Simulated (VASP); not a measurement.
Set up this calculation in VASP 6.6.1, as the native input.

```yaml
Task: single point
Functional: PBE
Dispersion: D3(BJ)
Potentials_or_basis: VASP PAW PBE potentials, release 64 (Al, H)
Cutoff: 400 eV
k_mesh: 3 × 3 × 3
Occupations: fermi-dirac, width 0.15 eV
Spin: no spin polarisation
Dipole_correction: no
Further_INCAR_settings: LREAL = Auto; ALGO = Normal; EDIFF = 1e-06; NBANDS = 70
```

The structure of Al32H (a cell with a defect) lies in POSCAR:

```
Al32H
1.0
    8.1000000000      0.0000000000      0.0000000000
    0.0000000000      8.1000000000      0.0000000000
    0.0000000000      0.0000000000      8.1000000000
Al H
32 1
Direct
    0.4991295062     -0.0000713580      0.0001162963
    0.7501314815      0.2484880247      0.0001708642
    0.7501450617     -0.0001170370      0.2486582716
    0.0011087654     -0.0000761728      0.0001238272
    0.2501632099      0.2489665432      0.0001217284
    0.4986944444      0.4999333333      0.0001920988
    0.7501418519      0.7513949383      0.0001851852
    0.2501571605     -0.0000718519      0.2491039506
    0.5006711111      0.2503638272      0.2506225926
    0.7501148148      0.4999497531      0.2447930864
    0.4987020988     -0.0001190123      0.5001092593
    0.7501030864      0.2441759259      0.5000744444
    0.7501283951     -0.0001027160      0.7515351852
    0.0015651852      0.4999437037      0.0001620988
    0.2501583951      0.7509259259      0.0001181481
   -0.0002534568      0.2503623457      0.2505788889
    0.2502509877      0.4999346914      0.2486424691
    0.5006750617      0.7494402469      0.2506223457
    0.0015595062     -0.0001002469      0.5000925926
    0.2502271605      0.2484809877      0.5000969136
    0.4948953086      0.4999493827      0.5000840741
    0.7501133333      0.7553348148      0.5000823457
    0.2501645679     -0.0000755556      0.7510723457
    0.5006362963      0.2503676543      0.7496918519
    0.7500986420      0.4999576543      0.7559904938
   -0.0002529630      0.7494461728      0.2506064198
    0.0061340741      0.4999596296      0.5000679012
    0.2502459259      0.7514030864      0.5001046914
   -0.0002291358      0.2503251852      0.7497249383
    0.2502209877      0.4999425926      0.7515479012
    0.5006618519      0.7494392593      0.7496946914
   -0.0002481481      0.7494883951      0.7497024691
    0.7519429630      0.4990924691      0.5014624691
```

One way to write it, as run:

INCAR

```
SYSTEM = Al32H
ALGO = Normal
EDIFF = 1E-6
ENCUT = 400
GGA = PE
GGA_COMPAT = .FALSE.
ISIF = 2
ISMEAR = -1
IVDW = 12
LASPH = .TRUE.
LCHARG = .TRUE.
LELF = .TRUE.
LREAL = Auto
LVHAR = .TRUE.
LWAVE = .FALSE.
NBANDS = 70
NELM = 120
PREC = Accurate
SIGMA = 0.15
```

KPOINTS

```
k-points
0
G
  3 3 3
  0 0 0
```

Potentials or basis: VASP PAW PBE potentials, release 64 (Al, H).

Run with:

```bash
$ cat potpaw_PBE.64/Al/POTCAR potpaw_PBE.64/H/POTCAR > POTCAR
$ mpirun -np 1 vasp_std > vasp.out
```

Results of the run:

```
Pressure                   : -3.4 GPa
Largest force              : 0.010 eV/Å
Band gap on the k mesh     : zero (an odd number of electrons rules out a gap without spin polarisation)
Dispersion energy per atom : -0.328 eV
```

Run time: 7.7 min on 1 thread of Oxide Virtual Turin-like Processor (shared host), peak memory 0.46 GiB.
